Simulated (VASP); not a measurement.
CoSi2: single point with PBE

The system is CoSi2.

```
Co Si
1.0
     0.00000    2.59954    2.59954
     2.67994   -0.08040    2.67994
     2.67994    2.67994   -0.08040
Co Si
1 2
Direct
  0.00000 0.00000 0.00000
  0.25000 0.25000 0.25000
  0.75000 0.75000 0.75000
```

This cell differs from its parent crystal: strain -0.0600 x Voigt [0, 0, 0, 1, 0, 0].

* Program: VASP 6.6.1
* Task: single point
* Functional: PBE
* Potentials or basis: VASP PAW PBE potentials, release 64 (Co, Si)
* Cutoff: 520 eV
* k mesh: 16 × 16 × 16
* Occupations: gaussian, width 0.15 eV
* Spin: no spin polarisation

* Pressure: 0.6 GPa
* Largest force: 0.549 eV/Å
* Band gap on the k mesh: zero (an odd number of electrons rules out a gap without spin polarisation)

Forces in eV/Å, atoms in the order of the input:
```
Co   0.000  0.000  0.000
Si   0.549  0.000  0.000
Si  -0.549  0.000  0.000
```

Stress tensor (GPa, compression positive):
```
0.80 0.00 0.00
0.00 0.44 8.87
0.00 8.87 0.44
```

Levels at points of the mesh, in eV from the Fermi level:
| k point | band 5 | band 6 | band 7 | band 8 | band 9 | band 10 | band 11 | band 12 | band 13 | band 14 |
| --- | --- | --- | --- | --- | --- | --- | --- | --- | --- | --- |
| (0.00, 0.00, 0.00) | -1.90 | -1.89 | 0.60 | 3.06 | 3.14 | 3.36 | 3.62 | 3.72 | 3.87 | 5.61 |
| (0.50, 0.00, 0.00) | -2.33 | -1.62 | -1.59 | -0.74 | -0.57 | 2.46 | 3.19 | 3.27 | 4.30 | 10.08 |
| (0.00, 0.50, 0.00) | -2.03 | -1.63 | -1.61 | -0.40 | -0.12 | 2.98 | 3.48 | 3.59 | 4.57 | 9.45 |
| (0.50, 0.50, 0.00) | -3.64 | -1.95 | -1.94 | -1.89 | -1.33 | 1.57 | 2.93 | 8.47 | 9.45 | 9.59 |
| (0.00, 0.50, 0.50) | -3.15 | -2.09 | -1.90 | -1.81 | -1.32 | 1.48 | 3.07 | 8.61 | 9.57 | 9.64 |

It took 9.3 min on 1 thread of Intel Xeon 8259CL (shared host), peak memory 0.47 GiB.

Caveat: the cell differs from its parent crystal (strain -0.0600 x Voigt [0, 0, 0, 1, 0, 0]); the run has no spin polarisation. Spin polarisation is off, so any magnetic state and its effect on volume and gap are missing.
